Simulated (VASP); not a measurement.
# SnSe2 in VASP: settings compared

SnSe2 is run at these levels: LDA, PBEsol; tasks: single point.

Program: VASP 6.6.1. These are calculated values, not measurements. Logs are shortened: lines on timing, memory, paths and dates and some standing lists are left out, and cuts for length are marked.

**1. The cell of the first run**

The cell holds a slab with vacuum, 3 atoms: a = 3.769 Å, b = 3.769 Å, c = 30.065 Å, α = 90.00°, β = 90.00°, γ = 120.00°.

**2. Single point, LDA**

The input, INCAR:

```
SYSTEM = SnSe2
  PREC = Accurate
  ENCUT = 520
  EDIFF = 1E-7
  ISMEAR = -1
  SIGMA = 0.02
  LREAL = .FALSE.
  LASPH = .TRUE.
  NELM = 80
  ALGO = Normal
  ISIF = 2
  LWAVE = .FALSE.
  LCHARG = .FALSE.
  LDIPOL = .TRUE.
  IDIPOL = 3
  DIPOL = 0.5 0.5 0.299
  GGA = CA
  NBANDS = 20
```

The input, KPOINTS:

```
regular mesh
0
G
  12 12 1
  0 0 0
```

The input, POSCAR:

```
SnSe2
1.0
    3.7694985446      0.0000000000      0.0000000000
   -1.8847492723      3.2644814991      0.0000000000
    0.0000000000      0.0000000000     30.0650267632
Sn Se
1 2
Direct
    0.0000000000      0.0000000000      0.2993511388
    0.3333333333      0.6666666667      0.3518526330
    0.6666666667      0.3333333333      0.2468496446
```

Potentials or basis: VASP PAW LDA potentials, release 64 (Sn_d, Se).

Command:

```
$ cat potpaw_LDA.64/Sn_d/POTCAR potpaw_LDA.64/Se/POTCAR > POTCAR
$ mpirun -np 1 vasp_std > vasp.out
```

OUTCAR:

```text
SYSTEM = SnSe2
   PREC = Accurate
   ENCUT = 520
   EDIFF = 1E-7
   ISMEAR = -1
   LREAL = .FALSE.
   LASPH = .TRUE.
   NELM = 80
   ISIF = 2
   GGA = CA

 ion  position               nearest neighbor table
   1  0.000  0.000  0.299-   2 2.69   3 2.69   2 2.69   3 2.69   3 2.69   2 2.69
   2  0.333  0.667  0.352-   1 2.69   1 2.69   1 2.69
   3  0.667  0.333  0.247-   1 2.69   1 2.69   1 2.69

  LATTYP: Found a hexagonal cell.
 ALAT       =     3.7694985446
 C/A-ratio  =     7.9758690466

  Lattice vectors:

 A1 = (   3.7694985446,   0.0000000000,   0.0000000000)
 A2 = (  -1.8847492723,   3.2644814991,   0.0000000000)
 A3 = (   0.0000000000,   0.0000000000,  30.0650267632)

Analysis of symmetry for initial positions (statically):
=====================================================================
 Subroutine PRICEL returns:
 Original cell was already a primitive cell.

 Routine SETGRP: Setting up the symmetry group for a
 hexagonal supercell.

 Subroutine GETGRP returns: Found 12 space group operations
 (whereof  6 operations were pure point group operations)
 out of a pool of 24 trial point group operations.

The static configuration has the point symmetry C_3v.
 The point group associated with its full space group is D_3d.

Analysis of symmetry for dynamics (positions and initial velocities):
=====================================================================
 Subroutine PRICEL returns:
 Original cell was already a primitive cell.

 Routine SETGRP: Setting up the symmetry group for a
 hexagonal supercell.

 Subroutine GETGRP returns: Found 12 space group operations
 (whereof  6 operations were pure point group operations)
 out of a pool of 24 trial point group operations.

The dynamic configuration has the point symmetry C_3v.
 The point group associated with its full space group is D_3d.

 Subroutine INISYM returns: Found 12 space group operations
 (whereof  6 operations are pure point group operations),
 and found     1 'primitive' translations

----------------------------------------------------------------------------------------

                                     Primitive cell

  volume of cell :     369.9639

  direct lattice vectors                    reciprocal lattice vectors
     3.769498545  0.000000000  0.000000000     0.265287276  0.153163680  0.000000000
    -1.884749272  3.264481499  0.000000000     0.000000000  0.306327360  0.000000000
     0.000000000  0.000000000 30.065026763     0.000000000  0.000000000  0.033261238

  length of vectors
     3.769498545  3.769498545 30.065026763     0.306327360  0.306327360  0.033261238

  position of ions in fractional coordinates (direct lattice)
     0.000000000  0.000000000  0.299351139
     0.333333333  0.666666667  0.351852633
     0.666666667  0.333333333  0.246849645

  ion indices of the primitive-cell ions
   primitive index   ion index
                 1           1
                 2           2
                 3           3

----------------------------------------------------------------------------------------

 KPOINTS: regular mesh

Automatic generation of k-mesh.
 Grid dimensions read from file:
 generate k-points for:   12   12    1

 Generating k-lattice:

  Cartesian coordinates                     Fractional coordinates (reciprocal lattice)
     0.022107273  0.012763640  0.000000000     0.083333333 -0.000000000  0.000000000
     0.000000000  0.025527280  0.000000000     0.000000000  0.083333333  0.000000000
     0.000000000  0.000000000  0.033261238     0.000000000  0.000000000  1.000000000

  Length of vectors
     0.025527280  0.025527280  0.033261238

  Shift w.r.t. Gamma in fractional coordinates (k-lattice)
     0.000000000  0.000000000  0.000000000

 Subroutine IBZKPT returns following result:
 ===========================================

 Found     19 irreducible k-points:

 Following reciprocal coordinates:
            Coordinates               Weight
  0.000000  0.000000  0.000000      1.000000
  0.083333 -0.000000  0.000000      6.000000
  0.166667 -0.000000  0.000000      6.000000
  0.250000 -0.000000  0.000000      6.000000
  0.333333 -0.000000  0.000000      6.000000
  0.416667 -0.000000  0.000000      6.000000
[... 11 lines left out ...]
  0.333333  0.250000  0.000000     12.000000
  0.333333  0.333333  0.000000      2.000000
   k-points           NKPTS =     19   k-points in BZ     NKDIM =     19   number of bands    NBANDS=     20
   number of dos      NEDOS =    301   number of ions     NIONS =      3
   total plane-waves  NPLWV = 175616
   dimension x,y,z NGX =    28 NGY =   28 NGZ =  224
   dimension x,y,z NGXF=    56 NGYF=   56 NGZF=  448
   ions per type =               1   2
   NGX,Y,Z   is equivalent  to a cutoff of  12.35, 12.35, 12.39 a.u.
   NGXF,Y,Z  is equivalent  to a cutoff of  24.70, 24.70, 24.77 a.u.
 SYSTEM =  SnSe2
   PREC   = accura    normal or accurate (medium, high low for compatibility)
   ISTART =      0    job   : 0-new  1-cont  2-samecut
   ICHARG =      2    charge: 1-file 2-atom 10-const
   ISPIN  =      1    spin polarized calculation?
   LNONCOLLINEAR =      F non collinear calculations
   LSORBIT =      F    spin-orbit coupling
   LASPH  =      T    aspherical Exc in radial PAW
   ENCUT  =  520.0 eV  38.22 Ry    6.18 a.u.   7.01  7.01 55.90*2*pi/ulx,y,z
   NELM   =     80;   NELMIN=  2; NELMDL= -5     # of ELM steps
   EDIFF  = 0.1E-06   stopping-criterion for ELM
   LREAL  =      F    real-space projection
   EDIFFG = 0.1E-05   stopping-criterion for IOM
   NSW    =      0    number of steps for IOM
   IBRION =     -1    ionic relax: 0-MD 1-quasi-New 2-CG
   NFREE  =      0    steps in history (QN), initial steepest desc. (CG)
   ISIF   =      2    stress and relaxation
   ISYM   =      2    0-nonsym 1-usesym 2-fastsym
   POTIM  = 0.5000    time-step for ionic-motion
   TEBEG  =    0.0;   TEEND  =   0.0 temperature during run
   PSTRESS=    0.0 pullay stress
   NELECT =      26.0000    total number of electrons
   NUPDOWN=      -1.0000    fix difference up-down
   EMIN   =  10.00;   EMAX   =-10.00  energy-range for DOS
   EFERMI =   0.00;   METHOD = LEGACY
   ISMEAR =    -1;   SIGMA  =   0.02  broadening in eV -4-tet -1-fermi 0-gaus
   EFERMI_NEDOS =   21; number of points for ismear=-14 and -15
   IALGO  =     38    algorithm
   IMIX   =      4    mixing-type and parameters
     AMIX     =   0.40;   BMIX     =  1.00
     AMIX_MAG =   1.60;   BMIX_MAG =  1.00
  volume/ion in A,a.u.               =     123.32       832.21
  Fermi-wavevector in a.u.,A,eV,Ry     =   0.675584  1.276669  6.209890  0.456414
  Thomas-Fermi vector in A             =   1.752644
   LORBIT       =      0    0 simple, 1 ext, 2 COOP (PROOUT), +10 PAW based schemes
   GGA     = CA    functional components
   LHFCALC =     F    Hartree Fock is set to
   AEXX    =    0.0000 exact exchange contribution
   IVDW    =     0    specifies the selected vdW correction
   LEPSILON=     F    determine dielectric tensor
   LRPA    =     F    only Hartree local field effects (RPA)
 non-spin polarized calculation
  energy-cutoff  :      520.00
  volume of cell :      369.96
 maximum number of plane-waves:     10007
 NGX is ok and might be reduce to    28
   NGX = 13   NGY = 13   NGZ =111

 dipolmoment           0.000000      0.000000     -0.000001 electrons x Angstroem

 number of electron      25.9999997 magnetization

 dipolmoment           0.000000      0.000000      0.000001 electrons x Angstroem

 Free energy of the ion-electron system (eV)
  ---------------------------------------------------
  ext. energy  EPLUGINS =         0.00000000
  ---------------------------------------------------
  free energy    TOTEN  =       -13.62952363 eV

  energy without entropy =      -13.62952363  energy(sigma->0) =      -13.62952363

 E-fermi :  -3.6470     XC(G=0):  -2.3729

 val. band max:       -4.0113955186   @ k =   0.0833  -0.0000   0.0000
 cond. band min:      -3.3068848899   @ k =   0.5000  -0.0000   0.0000
 fundamental gap:      0.7045106287
 Fermi energy:        -3.6470056267

 k-point     1 :       0.0000    0.0000    0.0000
  band No.  band energies     occupation
      1     -25.1420      2.00000
      2     -25.1420      2.00000
      3     -25.0929      2.00000
      4     -25.0810      2.00000
      5     -25.0810      2.00000
      6     -17.8629      2.00000
[... 12 lines left out ...]
     19       1.7297      0.00000
     20       2.2132      0.00000

 k-point     2 :       0.0833   -0.0000    0.0000
  band No.  band energies     occupation
      1     -25.1453      2.00000
      2     -25.1389      2.00000
      3     -25.0907      2.00000
      4     -25.0832      2.00000
      5     -25.0808      2.00000
      6     -17.7915      2.00000
[... 12 lines left out ...]
     19       1.8984      0.00000
     20       2.3219      0.00000

 k-point     3 :       0.1667   -0.0000    0.0000
  band No.  band energies     occupation
      1     -25.1552      2.00000
      2     -25.1311      2.00000
      3     -25.0902      2.00000
      4     -25.0828      2.00000
      5     -25.0796      2.00000
      6     -17.5817      2.00000
[... 12 lines left out ...]
     19       2.3247      0.00000
     20       2.6347      0.00000

 k-point     4 :       0.2500   -0.0000    0.0000
  band No.  band energies     occupation
      1     -25.1701      2.00000
      2     -25.1226      2.00000
      3     -25.0970      2.00000
      4     -25.0758      2.00000
      5     -25.0732      2.00000
      6     -17.2502      2.00000
[... 314 lines left out ...]
 k-point    18 :       0.3333    0.2500    0.0000
  band No.  band energies     occupation
      1     -25.1747      2.00000
      2     -25.1428      2.00000
      3     -25.0917      2.00000
      4     -25.0746      2.00000
      5     -25.0552      2.00000
      6     -15.9830      2.00000
[... 12 lines left out ...]
     19       4.4472      0.00000
     20       4.5814      0.00000

 k-point    19 :       0.3333    0.3333    0.0000
  band No.  band energies     occupation
      1     -25.1592      2.00000
      2     -25.1592      2.00000
      3     -25.0822      2.00000
      4     -25.0822      2.00000
      5     -25.0563      2.00000
      6     -15.7771      2.00000
[... 12 lines left out ...]
     19       4.6973      0.00000
     20       4.6990      0.00000

------------------------ aborting loop because EDIFF is reached ----------------------------------------

 vacuum level on the upper side and lower side of the slab       (xc-potential included)        -0.007        -0.007

  FORCE on cell =-STRESS in cart. coord.  units (eV):
  Direction    XX          YY          ZZ          XY          YZ          ZX
  --------------------------------------------------------------------------------------
  -------------------------------------------------------------------------------------
  Total        0.0769629      0.0769629      0.0798139     -0.0000000     -0.0000000      0.0000000
  in kB        0.3332981      0.3332981      0.3456446     -0.0000000     -0.0000000      0.0000000
  external PRESSURE =       0.3374136 kB  Pullay stress =       0.0000000 kB

 VOLUME and BASIS-vectors are now :
 -----------------------------------------------------------------------------
  energy-cutoff  :      520.00
  volume of cell :      369.96
      direct lattice vectors                 reciprocal lattice vectors
     3.769498545  0.000000000  0.000000000     0.265287276  0.153163680  0.000000000
    -1.884749272  3.264481499  0.000000000     0.000000000  0.306327360  0.000000000
     0.000000000  0.000000000 30.065026763     0.000000000  0.000000000  0.033261238

 POSITION                                       TOTAL-FORCE (eV/Angst)
 -----------------------------------------------------------------------------------
      0.00000      0.00000      9.00000        -0.000000      0.000000      0.000000
     -0.00000      2.17632     10.57846         0.000000      0.000000      0.029227
      1.88475      1.08816      7.42154        -0.000000     -0.000000     -0.029227
 -----------------------------------------------------------------------------------
    total drift:                                0.000000      0.000000      0.000041

  FREE ENERGIE OF THE ION-ELECTRON SYSTEM (eV)
  ---------------------------------------------------
  free  energy   TOTEN  =       -13.6295236275 eV

  energy  without entropy=      -13.6295236262  energy(sigma->0) =      -13.62952363

 vacuum level on the upper side and lower side of the slab         2.122         2.121
```

It took 1.8 min on 1 thread of Intel Xeon 6975P-C (Granite Rapids), shared host; peak memory 0.41 GiB.

What came out:

| Item | Value |
| --- | --- |
| Free energy | -13.6295 eV |
| Largest force | 0.029 eV/Å |
| Band gap on the k mesh | 0.70 eV (least direct gap 1.07 eV) |

Forces in eV/Å, atoms in the order of the input:
```
Sn   0.000  0.000  0.000
Se   0.000  0.000  0.029
Se   0.000  0.000 -0.029
```

Levels at points of the mesh, in eV from the valence-band top:
| k point | band 11 | band 12 | band 13 | band 14 | band 15 | band 16 |
| --- | --- | --- | --- | --- | --- | --- |
| (0.00, 0.00, 0.00) | -0.50 | -0.06 | -0.06 | 1.63 | 3.03 | 4.61 |
| (0.50, 0.00, 0.00) | -2.36 | -0.82 | -0.37 | 0.70 | 3.98 | 5.27 |

Caveat: spin-orbit coupling is left out, which moves the levels of the heavy elements.

**3. Single point, PBEsol**

This run uses another cell than the first one.

The input, INCAR:

```
SYSTEM = SnSe2
PREC = Accurate
ENCUT = 520
EDIFF = 1E-6
ISMEAR = -1
SIGMA = 0.02
LREAL = .FALSE.
LASPH = .TRUE.
NELM = 60
ALGO = Normal
ISIF = 2
LWAVE = .FALSE.
LCHARG = .FALSE.
LDIPOL = .TRUE.
IDIPOL = 3
DIPOL = 0.5 0.5 0.299
GGA = PS
NBANDS = 20
```

The input, KPOINTS:

```
Automatic mesh
0
G
  12 12 1
  0 0 0
```

The input, POSCAR:

```
SnSe2
1.0
    3.8020779803      0.0000000000      0.0000000000
   -1.9010389902      3.2926961181      0.0000000000
    0.0000000000      0.0000000000     30.0650267632
Sn Se
1 2
Direct
    0.0000000000      0.0000000000      0.2993511388
    0.3333333333      0.6666666667      0.3521309390
    0.6666666667      0.3333333333      0.2465713386
```

Potentials or basis: VASP PAW PBE potentials, release 64 (Sn_d, Se).

Command:

```
$ cat potpaw_PBE.64/Sn_d/POTCAR potpaw_PBE.64/Se/POTCAR > POTCAR
$ mpirun -np 1 vasp_std > vasp.out
```

It took 1.7 min on 1 thread of Intel Xeon 6975P-C (Granite Rapids), shared host; peak memory 0.5 GiB.

The run converged. Its results:

| Quantity | Value |
| --- | --- |
| Free energy | -12.9261 eV |
| Largest force | 0.021 eV/Å |
| Band gap on the k mesh | 0.75 eV (least direct gap 1.10 eV) |

Forces on the atoms (eV/Å):
```
Sn   0.000  0.000  0.000
Se   0.000  0.000  0.021
Se   0.000  0.000 -0.021
```

Levels at points of the mesh, in eV from the valence-band top:
| k point | band 10 | band 11 | band 12 | band 13 | band 14 | band 15 | band 16 | band 17 |
| --- | --- | --- | --- | --- | --- | --- | --- | --- |
| (0.00, 0.00, 0.00) | -0.47 | -0.47 | -0.07 | -0.07 | 1.64 | 3.04 | 4.61 | 4.61 |
| (0.50, 0.00, 0.00) | -2.40 | -2.28 | -0.77 | -0.35 | 0.75 | 4.03 | 5.35 | 5.51 |

Caveat: the PAW data sets were made with another functional, which shifts forces and pressure a little; spin-orbit coupling is left out, which moves the levels of the heavy elements.
